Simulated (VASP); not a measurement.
Set up this calculation in VASP 6.6.1, as the native input.

| Item | Value |
| --- | --- |
| Task | single point |
| Functional | PBE |
| Potentials or basis | VASP PAW PBE potentials, release 64 (Hf_pv, B) |
| Cutoff | 500 eV |
| k mesh | 18 × 18 × 18 |
| Occupations | gaussian, width 0.15 eV |
| Spin | no spin polarisation |
| Dipole correction | no |
| Further INCAR settings | ALGO = Normal; EDIFF = 1e-06; NBANDS = 14 |

The structure of HfB lies in POSCAR:

```
HfB
1.0
    0.0000000000      2.1945000000      2.1945000000
    2.1945000000      0.0000000000      2.1945000000
    2.1945000000      2.1945000000      0.0000000000
Hf B
1 1
Direct
    0.5000000000      0.5000000000      0.5000000000
    0.0000000000      0.0000000000      0.0000000000
```

This cell differs from its parent crystal: strain -0.050 along x and y, -0.050 along z.

One way to write it, as run:

INCAR

```
PREC = Accurate
ENCUT = 500
EDIFF = 1E-6
ISMEAR = 0
SIGMA = 0.15
LREAL = F
LASPH = T
NELM = 120
ALGO = Normal
ISIF = 2
LWAVE = F
LCHARG = F
GGA = PE
NBANDS = 14
GGA_COMPAT = F
```

KPOINTS

```
regular mesh
0
Gamma
  18 18 18
```

Potentials or basis: VASP PAW PBE potentials, release 64 (Hf_pv, B).

Launch:

```sh
$ cat potpaw_PBE.64/Hf_pv/POTCAR potpaw_PBE.64/B/POTCAR > POTCAR
$ mpirun -np 1 vasp_std > vasp.out
```

It gave:

* Pressure: 87.5 GPa
* Band gap on the k mesh: zero (an odd number of electrons rules out a gap without spin polarisation)

Caveat: the cell differs from its parent crystal (strain -0.050 along x and y, -0.050 along z); the cell stands under pressure; spin-orbit coupling is left out, which moves the levels of the heavy elements; an odd number of electrons without spin polarisation forces a metal; a magnetic or distorted state may lie lower.

Run time: 31 s on 1 thread of Intel Xeon 8481C, on a shared host, peak memory 0.18 GiB.
